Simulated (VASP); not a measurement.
A run of VASP 6.6.1 is set up as follows.

File INCAR:

```
PREC = Accurate ; ENCUT = 600
EDIFF = 1E-7 ; ISMEAR = 0
SIGMA = 0.1 ; LREAL = False
LASPH = True ; NELM = 60
ALGO = Fast ; ISIF = 4
LWAVE = False ; LCHARG = False
GGA = PE ; IBRION = 2
NSW = 50 ; EDIFFG = -0.01
```

Contents of KPOINTS:

```
Automatic mesh
0
Gamma
  22 22 12
```

The input POSCAR:

```
Al
1.0
    1.3674278440     -2.3684545015      0.0000000000
    1.3674278440      2.3684545015      0.0000000000
    0.0000000000      0.0000000000      4.5209213776
Al
2
Direct
    0.3333333333      0.6666666667      0.7500000000
    0.6666666667      0.3333333333      0.2500000000
```

Potentials or basis: VASP PAW PBE potentials, release 64 (Al).

Launch:

```console
$ cat potpaw_PBE.64/Al/POTCAR > POTCAR
$ mpirun -np 1 vasp_std > vasp.out
```

What does it give for the band gap on the k mesh?

Zero (bands 3 and 4 overlap by 7.71 eV).

Final structure:
```yaml
crystal:
  lattice:
    - [1.36783, -2.36914, 0.00000]
    - [1.36783, 2.36914, 0.00000]
    - [0.00000, 0.00000, 4.51829]
  atoms:
    - { symbol: Al, position: [0.33333, 0.66667, 0.75000] }
    - { symbol: Al, position: [0.66667, 0.33333, 0.25000] }
```

The PBE cell relaxation behind this (2 atoms in its input) took 30 s of wall time on one MPI rank of Intel Xeon 6975P-C (Granite Rapids). The host was shared with other jobs, which can slow a run.
